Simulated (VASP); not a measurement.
A run of VASP 6.6.1 is set up as follows.

INCAR

```
PREC = Accurate ; ENCUT = 420
EDIFF = 1E-8 ; ISMEAR = -1
SIGMA = 0.05 ; LREAL = False
LASPH = True ; NELM = 120
ALGO = Normal ; ISIF = 2
LWAVE = False ; LCHARG = False
GGA = PS ; LEFG = True
NBANDS = 15 ; GGA_COMPAT = False
```

File KPOINTS:

```
Automatic mesh
0
Gamma
  13 13 11
```

POSCAR

```
HfB2
1.0
    3.1086000995      0.0000000000      0.0000000000
   -1.5543000498      2.6921266564      0.0000000000
    0.0000000000      0.0000000000      3.4800000000
Hf B
1 2
Direct
    0.0000000000      0.0000000000      0.0000000000
    0.3333333333      0.6666666667      0.5000000000
    0.6666666667      0.3333333333      0.5000000000
```

Potentials or basis: VASP PAW PBE potentials, release 64 (Hf_pv, B).

The run is started by

```bash
$ cat potpaw_PBE.64/Hf_pv/POTCAR potpaw_PBE.64/B/POTCAR > POTCAR
$ mpirun -np 1 vasp_std > vasp.out
```

Estimate the band gap on the k mesh.

zero (bands 8 and 9 overlap by 1.13 eV).

What does it give for the pressure?

0.9 GPa.

Stress tensor (GPa, compression positive):
```
 2.76  0.00  0.00
 0.00  2.76  0.00
 0.00  0.00 -2.74
```

Caveat: the cell differs from its parent crystal (equal xx and yy strain of -1 %); the stress differs along the axes, from -3 to 3 GPa; without QUAD_EFG the Cq values of the log hold for a quadrupole moment of 1 mb, not for the nuclei; the PAW data sets were made with another functional, which shifts forces and pressure a little; spin-orbit coupling is left out, which moves the levels of the heavy elements.

The VASP run behind this (3 atoms in its input) took 30 s of wall time on one MPI rank of Intel Xeon 8481C. The host was shared, so the time is rough.
